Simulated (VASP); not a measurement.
Wanted: the native input for a VASP 6.6.1 run.

```yaml
Task: single point
Functional: PBE
Potentials_or_basis: VASP PAW PBE potentials, release 64 (Be, S, Mg)
Cutoff: 600 eV
k_mesh: 6 × 6 × 6
Occupations: fermi-dirac, width 0.02 eV
Spin: no spin polarisation
Dipole_correction: no
Further_INCAR_settings: ALGO = Normal; EDIFF = 1e-06; NBANDS = 26
```

The structure of MgBe3S4 lies in POSCAR:

```
MgBe3S4
1.0
    5.0924315311      0.0000000000      0.0000000000
    0.0000000000      5.0924315311      0.0000000000
    0.0000000000      0.0000000000      5.0924315311
Be S Mg
3 4 1
Direct
    0.5000000000      0.0000000000      0.0000000000
    0.0000000000      0.5000000000      0.0000000000
    0.0000000000      0.0000000000      0.5000000000
    0.7684532463      0.2315467537      0.2315467537
    0.2315467537      0.7684532463      0.2315467537
    0.2315467537      0.2315467537      0.7684532463
    0.7684532463      0.7684532463      0.7684532463
    0.5000000000      0.5000000000      0.5000000000
```

One way to write it, as run:

INCAR

```
SYSTEM = MgBe3S4
PREC     = Accurate       ! precision mode
ENCUT    = 600            ! plane-wave cutoff, eV
EDIFF    = 1E-6           ! SCF threshold, eV
ISMEAR   = -1             ! smearing method
SIGMA    = 0.02           ! smearing width, eV
LREAL    = .FALSE.        ! projectors in reciprocal space
LASPH    = .TRUE.         ! aspherical terms in the spheres
NELM     = 120            ! most SCF steps
ALGO     = Normal         ! electronic algorithm
ISIF     = 2              ! what is computed and relaxed
LWAVE    = .FALSE.        ! write WAVECAR
LCHARG   = .FALSE.        ! write CHGCAR
GGA      = PE             ! functional
NBANDS   = 26             ! bands
GGA_COMPAT= .FALSE.
```

KPOINTS

```
regular mesh
0
G
  6 6 6
  0 0 0
```

Potentials or basis: VASP PAW PBE potentials, release 64 (Be, S, Mg).

Command:

```console
$ cat potpaw_PBE.64/Be/POTCAR potpaw_PBE.64/S/POTCAR potpaw_PBE.64/Mg/POTCAR > POTCAR
$ mpirun -np 1 vasp_std > vasp.out
```

It gave:

```json
{"Pressure": "0.0 GPa", "Largest force": "0.003 eV/Å", "Band gap on the k mesh": "3.24 eV"}
```

Run time: 41 s on 1 thread of Intel(R) Xeon(R) 6975P-C (Granite Rapids) (shared host), peak memory 0.29 GiB.
